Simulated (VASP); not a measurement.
Al4N3, 7 atoms in the cell. The structure is tetragonal, space group P-42m (No. 111). The conventional cell has a = 4.223 Å, b = 4.223 Å, c = 5.100 Å, α = 90.00°, β = 90.00°, γ = 90.00°. Within 2.5 Å of Al (site symmetry m) lie 3 N at 1.87 to 2.01 Å. Within 2.6 Å of N (site symmetry -42m) lie 4 Al at 1.87 Å and 2 N at 2.55 Å. Within 2.6 Å of N (site symmetry -42m) lie 4 Al at 1.92 Å and 2 N at 2.55 Å. Within 2.7 Å of N (site symmetry -42m) lie 4 Al at 2.01 Å. The cell was generated, and may not be a known phase.

```yaml
Program: VASP 6.6.1
Task: single point
Functional: PBE
Potentials_or_basis: VASP PAW PBE potentials, release 64 (Al, N)
Cutoff: 600 eV
k_mesh: 4 × 4 × 4
Occupations: gaussian, width 0.2 eV
Spin: no spin polarisation
Dipole_correction: no
Further_INCAR_settings: ALGO = Normal; EDIFF = 1e-06; NBANDS = 22
```

Potentials or basis: VASP PAW PBE potentials, release 64 (Al, N).

Launch:

```sh
$ cat potpaw_PBE.64/Al/POTCAR potpaw_PBE.64/N/POTCAR > POTCAR
$ mpirun -np 1 vasp_std > vasp.out
```

Hardware: 1 thread of Intel(R) Xeon(R) Processor (Emerald Rapids) (shared host).

How long does it take, and how much memory?

Run time: 35 s on 1 thread of Intel(R) Xeon(R) Processor (Emerald Rapids), with other jobs on the host, peak memory 0.22 GiB. Counts: scf iterations 14, k points 18.
